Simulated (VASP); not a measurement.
A run of VASP 6.6.1:

INCAR

```
  ALGO = Normal
  EDIFF = 1E-7
  EDIFFG = -0.004
  ENCUT = 600
  GGA = PE
  GGA_COMPAT = False
  IBRION = 2
  ISIF = 3
  ISMEAR = 0
  IVDW = 12
  LASPH = True
  LCHARG = False
  LREAL = False
  LWAVE = False
  NELM = 120
  NELMIN = 4
  NSW = 70
  PREC = Accurate
  PSTRESS = 24.0
  SIGMA = 0.02
```

Contents of KPOINTS:

```
k-points
0
Gamma
  18 18 18
```

The input POSCAR:

```
C
1.0
    0.0000000000      1.7731621341      1.7731621341
    1.7731621341      0.0000000000      1.7731621341
    1.7731621341      1.7731621341      0.0000000000
C
2
Direct
    0.0000000000      0.0000000000      0.0000000000
    0.2500000000      0.2500000000      0.2500000000
```

Potentials or basis: VASP PAW PBE potentials, release 64 (C).

Run with:

```console
$ cat potpaw_PBE.64/C/POTCAR > POTCAR
$ mpirun -np 1 vasp_std > vasp.out
```

Hardware: 1 thread of Intel Xeon 8481C, with other jobs on the host.

Task: How long does it take, and how much memory?

Result: Run time: 44 s on 1 thread of Intel Xeon 8481C (shared host), peak memory 0.14 GiB. Counts: scf iterations 22, k points 195, ion steps 3.
